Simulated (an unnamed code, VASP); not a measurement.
# Te2HPt in VASP and in the unnamed code

```
CELL_PARAMETERS angstrom
3.97349 0.00000 0.00000
-1.98675 3.44115 0.00000
0.00000 0.00000 19.91673
ATOMIC_POSITIONS crystal
Te 0.66667 0.33333 0.20084
Te 0.33333 0.66667 0.34226
Pt 0.00000 0.00000 0.27155
H 0.66667 0.83333 0.46778
```

Alike in both runs: task single point; functional PBE; dispersion D3(BJ); k mesh 9 × 9 × 1; occupations gaussian, width 0.05 eV; collinear spin.

|  | VASP | unnamed code |
| --- | --- | --- |
| version | VASP 6.6.1 | unnamed code |
| potentials or method | VASP PAW PBE potentials, release 64 (Te, Pt, H) | scalar-relativistic, plane waves, PAW |
| plane-wave cutoff (eV) | 400 | 420 |
| valence electrons in the cell | 23 | 51 |

```tsv
	VASP	unnamed code	unnamed code less VASP
gap on the k mesh at the Fermi level (eV)	0.39	0.39	+0.005
least direct gap on the mesh (eV)	0.67	0.68	+0.012
rms of the force components (eV/Å)	0.095	0.097	+0.0021
net moment per atom (μB)	0.25	0.25	0.000
size of the moment on the site where the two differ most (μB)	0.33	0.72	+0.386
```

Site moments also hang on the region over which each program counts them. VASP's potentials hold 23 valence electrons a cell and the unnamed code's 51, so a difference there can come from the potentials and not from the codes. The unnamed code's warnings: stability check not made.

Spin-orbit coupling is off throughout.

Run times:

|  | VASP | unnamed code |
| --- | --- | --- |
| wall time | not given | 56 s |
| run on | 1 core | 1 thread |
| processor | AMD EPYC 9755 | Intel Xeon Platinum 8259CL (Skylake/Cascade Lake) |
| launch command | `mpirun -np 1 vasp_std > vasp.out` | `dft run input.yaml --threads 1 --pin off --max-ram 3072MiB --backend cpu --events-out ev --progress --plain --runs-dir out` |

Each time is that of a single run on a shared host, so it is rough. A time includes anything else that the run computed. The unnamed code was a development build. These times show the scale of the cost.
